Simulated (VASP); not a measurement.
Write the native input for VASP 6.6.1 that does the following.

```yaml
Task: single point
Functional: PBE
Potentials_or_basis: VASP PAW PBE potentials, release 64 (Si, C)
Cutoff: 520 eV
k_mesh: 2 × 2 × 2
Occupations: fermi-dirac, width 0.02 eV
Spin: collinear spin
Starting_moments: "[0.0, 0.0, 0.0, 0.0, 0.0, 0.0, 0.0, 0.0, 0.0, 0.0, 0.0, 0.0, 0.0, 0.0, 0.0, 0.0, 1.0] μB"
Dipole_correction: no
Further_INCAR_settings: LREAL = Auto; ALGO = Normal; EDIFF = 1e-06; NBANDS = 52
```

The structure of Si16C (a cell with a defect) lies in POSCAR:

```
Si16C
1.0
    0.0000000000      5.4300000000      5.4300000000
    5.4300000000      0.0000000000      5.4300000000
    5.4300000000      5.4300000000      0.0000000000
Si C
16 1
Direct
    0.0254696133     -0.1086740331      0.0085267035
    0.1506445672      0.0747513812      0.0696132597
   -0.0077716390      0.0584898711      0.4620810313
    0.0140976059      0.2343186004      0.6241160221
    0.0607182320      0.4492817680     -0.0637569061
    0.2021362799      0.3367034991      0.2517863720
   -0.0861325967      0.5447882136      0.6435174954
    0.2170994475      0.6600276243      0.5783701657
    0.5419429098     -0.0086832413     -0.0587200737
    0.5828545120      0.1986924494      0.0573296501
    0.4438305709      0.1109208103      0.4354696133
    0.6031583794      0.1926058932      0.5617955801
    0.4737476980      0.5867311234      0.0283149171
    0.7084990792      0.6471178637      0.0962707182
    0.6482320442      0.4872928177      0.4870718232
    0.5850000000      0.7270441989      0.6367679558
    0.1808747698      0.6105432781      1.1658839779
```

One way to write it, as run:

INCAR

```
SYSTEM = Si16C
PREC     = Accurate       ! precision mode
ENCUT    = 520            ! plane-wave cutoff, eV
EDIFF    = 1E-6           ! SCF threshold, eV
ISMEAR   = -1             ! smearing method
SIGMA    = 0.02           ! smearing width, eV
LREAL    = Auto         
LASPH    = .TRUE.         ! aspherical terms in the spheres
NELM     = 150            ! most SCF steps
ALGO     = Normal         ! electronic algorithm
ISIF     = 2              ! what is computed and relaxed
LWAVE    = .FALSE.        ! write WAVECAR
LCHARG   = .TRUE.         ! write CHGCAR
ISPIN    = 2              ! spin polarisation
MAGMOM   = 0 0 0 0 0 0 0 0 0 0 0 0 0 0 0 0 1 ! initial moments
LORBIT   = 11             ! projections on sites
GGA      = PE             ! functional
LELF     = .TRUE.         ! ELF
LVHAR    = .TRUE.       
NBANDS   = 52             ! bands
```

KPOINTS

```
regular mesh
0
G
  2 2 2
  0 0 0
```

Potentials or basis: VASP PAW PBE potentials, release 64 (Si, C).

Run with:

```console
$ cat potpaw_PBE.64/Si/POTCAR potpaw_PBE.64/C/POTCAR > POTCAR
$ mpirun -np 1 vasp_std > vasp.out
```

It gave:

```yaml
Pressure: -0.3 GPa
Largest_force: 3.048 eV/Å
Band_gap_on_the_k_mesh: zero (filled and empty bands overlap)
Net_moment: 0.00 μB per cell
Valence_electrons_inside_the_program's_atomic_spheres: Si 1.56, 1.62, 1.59, 1.66, 1.64, 1.67, 1.65, 1.68 (each value once); C 2.38
```

Caveat: the k points lie up to 0.50 Å⁻¹ apart; the atoms stand as in a frame of molecular dynamics.

Run time: 14 min on 1 thread of Intel(R) Xeon(R) 6975P-C (Granite Rapids), on a shared host, peak memory 0.71 GiB.
